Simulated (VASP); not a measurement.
# Sn7O16 (a cell with a defect) in VASP: notebook, part 2 of 2

VASP 6.6.1. The steps go on from the part before.

### 4 Single point, PBE

INCAR

```
PREC = Accurate
ENCUT = 520
EDIFF = 1E-6
ISMEAR = -1
SIGMA = 0.01
LREAL = F
LASPH = T
NELM = 120
ALGO = Normal
ISIF = 2
LWAVE = F
LCHARG = T
GGA = PE
LELF = T
LVHAR = T
NBANDS = 114
NELECT = 198.0
GGA_COMPAT = F
```

KPOINTS

```
Automatic mesh
0
Gamma
  2 2 2
  0.5 0.5 0.5
```

POSCAR

```
Sn7O16
1.0
    4.8274600300      4.8274600300      0.0000000000
   -4.8274600300      4.8274600300      0.0000000000
    0.0000000000      0.0000000000      6.4759066800
Sn O
7 16
Direct
   -0.0000934100      0.5003344500      0.2616209300
    0.5005736400      0.0002447000      0.2454827100
    0.0003721500      0.0003851800     -0.0005402300
    0.5003658000      0.5003317600     -0.0005865000
    0.0008569700      0.5003368900      0.7372180600
    0.5001636900      0.0004674700      0.7534156400
    0.0003771600      0.0002875800      0.4994879400
    0.0058683500      0.8098220200      0.2501410900
    0.5095213100      0.2911798100      0.2284012000
   -0.0049705200      0.1907370000      0.2498709000
    0.4916077200      0.7088738500      0.2289659000
    0.2935908900      0.0096290600     -0.0004893600
    0.8149201000      0.5065463700     -0.0001995100
    0.1857899900      0.4940459000     -0.0008758800
    0.7071786800     -0.0088849400     -0.0007000500
    0.0057301700      0.8098938000      0.7491574400
    0.5091293700      0.2918260700      0.7697750500
   -0.0051381400      0.1908803300      0.7487538300
    0.4912611100      0.7095093200      0.7704417100
    0.3028153700      0.0053861700      0.4993098100
    0.8072083100      0.5079901100      0.4999355800
    0.1935447900      0.4927994700      0.4988629900
    0.6979667500     -0.0047352800      0.4995951700
```

Potentials or basis: VASP PAW PBE potentials, release 64 (Sn_d, O).

Launch:

```
> cat potpaw_PBE.64/Sn_d/POTCAR potpaw_PBE.64/O/POTCAR > POTCAR
> mpirun -np 1 vasp_std > vasp.out
```

OUTCAR:

```text
PREC = Accurate
   ENCUT = 520
   EDIFF = 1E-6
   ISMEAR = -1
   LREAL = F
   LASPH = T
   NELM = 120
   ISIF = 2
   GGA = PE
   NELECT = 198.0

 ion  position               nearest neighbor table
   1  1.000  0.500  0.262-  22 2.03  21 2.03   8 2.11  13 2.11  10 2.12  14 2.12   5 3.08   5 3.40
                             7 3.74   7 3.75
   2  0.501  0.000  0.245-   9 1.99  11 1.99  23 2.13  20 2.13  15 2.13  12 2.13   6 3.19   6 3.29

   3  0.000  0.000  0.999-  15 2.00  12 2.00  10 2.08  16 2.08  18 2.08   8 2.08   7 3.24   7 3.24

   4  0.500  0.500  0.999-  11 2.06  17 2.06   9 2.06  19 2.06  13 2.15  14 2.15
   5  0.001  0.500  0.737-  21 2.03  22 2.03  18 2.11  14 2.11  16 2.12  13 2.12   1 3.08   1 3.40
                             7 3.74   7 3.74
   6  0.500  0.000  0.753-  19 1.99  17 1.99  20 2.13  23 2.13  12 2.13  15 2.13   2 3.19   2 3.29

   7  0.000  0.000  0.499-  23 2.06  20 2.07   8 2.07  18 2.07  10 2.07  16 2.07   3 3.24   3 3.24
                             5 3.74   1 3.74   5 3.74   1 3.75
   8  0.006  0.810  0.250-   7 2.07   3 2.08   1 2.11
   9  0.510  0.291  0.228-   2 1.99   4 2.06
  10  0.995  0.191  0.250-   7 2.07   3 2.08   1 2.12
  11  0.492  0.709  0.229-   2 1.99   4 2.06
[... 228 lines left out ...]
      2     -17.2641      2.00000
      3     -17.0634      2.00000
      4     -16.8171      2.00000
      5     -16.7273      2.00000
      6     -16.5945      2.00000
[... 445 lines left out ...]
    110      12.4319      0.00000
    111      12.6459      0.00000
 [bands above 111 left out]

------------------------ aborting loop because EDIFF is reached ----------------------------------------

  FORCE on cell =-STRESS in cart. coord.  units (eV):
  Direction    XX          YY          ZZ          XY          YZ          ZX
  --------------------------------------------------------------------------------------
  -------------------------------------------------------------------------------------
  Total       48.8070879     49.8095697     47.1063681      3.4046369      0.0709780      0.0018276
  in kB      259.0750123    264.3963296    250.0473481     18.0723001      0.3767613      0.0097013
  external PRESSURE =     257.8395633 kB  Pullay stress =       0.0000000 kB

 VOLUME and BASIS-vectors are now :
 -----------------------------------------------------------------------------
  energy-cutoff  :      520.00
  volume of cell :      301.83
      direct lattice vectors                 reciprocal lattice vectors
     4.827460030  4.827460030  0.000000000     0.103574136  0.103574136  0.000000000
    -4.827460030  4.827460030  0.000000000    -0.103574136  0.103574136  0.000000000
     0.000000000  0.000000000  6.475906680     0.000000000  0.000000000  0.154418532

 POSITION                                       TOTAL-FORCE (eV/Angst)
 -----------------------------------------------------------------------------------
      2.41166      7.24235      1.69423         0.009101      0.004330     -0.036468
      2.41532      2.41768      1.58972         0.018506     -0.028794      0.019464
     -0.00006      0.00366      6.47241         0.001762     -0.000276      0.003569
      0.00016      4.83083      6.47211         0.000454      0.000535     -0.001616
     -2.41122      2.41949      4.77416        -0.012721     -0.007378      0.037736
      2.41226      2.41678      4.87905        -0.011918      0.027718     -0.022848
[... 15 lines left out ...]
     -1.44464      3.31330      3.23059         0.080971      0.082289      0.013399
     -1.43519      8.17401      3.23533        -0.013494      0.008891     -0.007122
 -----------------------------------------------------------------------------------
    total drift:                               -0.000252     -0.001769     -0.000731

  FREE ENERGIE OF THE ION-ELECTRON SYSTEM (eV)
  ---------------------------------------------------
  free  energy   TOTEN  =      -115.4633806095 eV

  energy  without entropy=     -115.4633806095  energy(sigma->0) =     -115.46338061
```

OSZICAR:

```text
N       E                     dE             d eps       ncg     rms          rms(c)
DAV:   1     0.371100925931E+04    0.37110E+04   -0.85865E+04  1032   0.263E+03
DAV:   2     0.788476347867E+03   -0.29225E+04   -0.28097E+04   944   0.859E+02
DAV:   3    -0.562539380251E+02   -0.84473E+03   -0.82039E+03  1024   0.324E+02
DAV:   4    -0.142316845070E+03   -0.86063E+02   -0.84949E+02  1096   0.117E+02
DAV:   5    -0.145197237149E+03   -0.28804E+01   -0.28592E+01  1056   0.222E+01    0.329E+01
DAV:   6    -0.114810948583E+03    0.30386E+02   -0.12716E+02  1536   0.859E+01    0.110E+01
DAV:   7    -0.115695116405E+03   -0.88417E+00   -0.14265E+01  1032   0.120E+01    0.704E+00
DAV:   8    -0.115624722278E+03    0.70394E-01   -0.30513E+00  1256   0.843E+00    0.262E+00
DAV:   9    -0.115454752626E+03    0.16997E+00   -0.67403E-01  1288   0.525E+00    0.532E-01
DAV:  10    -0.115462074252E+03   -0.73216E-02   -0.11845E-01  1264   0.137E+00    0.360E-01
DAV:  11    -0.115462861782E+03   -0.78753E-03   -0.11268E-02  1216   0.531E-01    0.184E-01
DAV:  12    -0.115463365241E+03   -0.50346E-03   -0.17798E-03  1192   0.226E-01    0.517E-02
DAV:  13    -0.115463373714E+03   -0.84731E-05   -0.39981E-04  1312   0.110E-01    0.155E-02
DAV:  14    -0.115463380985E+03   -0.72711E-05   -0.42570E-05  1240   0.350E-02    0.102E-02
DAV:  15    -0.115463380888E+03    0.97636E-07   -0.11982E-05  1184   0.215E-02    0.316E-03
DAV:  16    -0.115463380610E+03    0.27830E-06   -0.16394E-06   576   0.783E-03
   1 F= -.11546338E+03 E0= -.11546338E+03  d E =-.146069E-10
```

It took 3.5 min on 1 thread of Oxide Virtual Turin-like, shared host; peak memory 0.35 GiB.

Results:

| Item | Value |
| --- | --- |
| Free energy | -115.4634 eV |
| Largest force | 0.116 eV/Å |

Forces on the atoms (eV/Å):
```
Sn   0.009  0.004 -0.036
Sn   0.019 -0.029  0.019
Sn   0.002  0.000  0.004
Sn   0.000  0.001 -0.002
Sn  -0.013 -0.007  0.038
Sn  -0.012  0.028 -0.023
Sn   0.000  0.000 -0.002
O    0.006 -0.021 -0.027
O   -0.051  0.019  0.035
O   -0.024  0.023  0.001
O    0.018  0.015  0.026
O    0.022 -0.020  0.002
O    0.003 -0.006 -0.033
O   -0.001  0.009  0.026
O   -0.025  0.017  0.003
O    0.021 -0.019 -0.005
O   -0.022 -0.012 -0.022
O   -0.004  0.020  0.023
O    0.050 -0.020 -0.034
O    0.010 -0.011  0.006
O   -0.079 -0.082 -0.007
O    0.081  0.082  0.013
O   -0.013  0.009 -0.007
```

Caveat: the cell carries a net charge on a neutralising background, which shifts energy and pressure; the cell is charged against a uniform background, so pressure and absolute levels hang on convention.
